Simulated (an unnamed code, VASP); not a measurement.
## HfSiO4 in VASP and in the unnamed code

```
CELL_PARAMETERS angstrom
-3.22909 3.19434 3.13435
3.11655 -3.23735 3.05754
3.42791 3.43617 -3.18188
ATOMIC_POSITIONS crystal
Hf 0.75054 0.25114 0.50003
Hf 0.99945 0.99886 0.99998
Si 0.25023 0.75464 0.50165
Si 0.49978 0.49536 0.99836
O 0.13576 0.31975 0.81246
O 0.06809 0.75453 0.68098
O 0.50313 0.31563 0.17978
O 0.06948 0.38467 0.31190
O 0.61426 0.93019 0.68745
O 0.68046 0.86534 0.18802
O 0.24684 0.93443 0.32028
O 0.68199 0.49547 0.81909
```

Change from the starting cell: all atoms moved at random, sigma 0.4 Å a component, cell strained at random, sigma 0.03; relaxed back.

Alike in both runs: functional PBE; k mesh 6 × 6 × 6; occupations gaussian, width 0.05 eV; no spin polarisation.

The unnamed code relaxed the structure, and its values are those at the end. VASP's run is a single point on that final structure, the one shown.

```csv
,VASP,unnamed code
version,VASP 6.6.1,unnamed code
potentials or method,"VASP PAW PBE potentials, release 64 (Hf_pv, Si, O)","scalar-relativistic, plane waves, PAW"
plane-wave cutoff (eV),520,420
valence electrons in the cell,76,108
```

|  | VASP | unnamed code | unnamed code less VASP |
| --- | --- | --- | --- |
| gap on the k mesh at the Fermi level (eV) | 5.02 | 5.08 | +0.054 |
| least direct gap on the mesh (eV) | 5.41 | 5.45 | +0.039 |
| pressure (GPa) | -4.7 | -3.1 | +1.53 |
| rms of the force components (eV/Å) | 0.088 | 0.002 | -0.0854 |

VASP's potentials hold 76 valence electrons a cell and the unnamed code's 108, so a difference there can come from the potentials and not from the codes. The unnamed code's warnings: stress scf threshold loose.

Neither program's run includes spin-orbit coupling.

Time and hardware:

|  | VASP | unnamed code |
| --- | --- | --- |
| wall time | not given | 13 min |
| run on | 1 core | 2 threads |
| processor | Intel Xeon Platinum 8488C (Sapphire Rapids) | Arm Neoverse V2 |
| launch command | `mpirun -np 1 vasp_std > vasp.out` | `dft run input.yaml --threads 2 --pin off --max-ram 5120MiB --backend cpu --events-out ev --progress --plain --runs-dir out` |

Each run was timed once on a shared host, so it is rough. The unnamed code's time covers its whole relaxation, of 9 steps. The unnamed code was a development build.
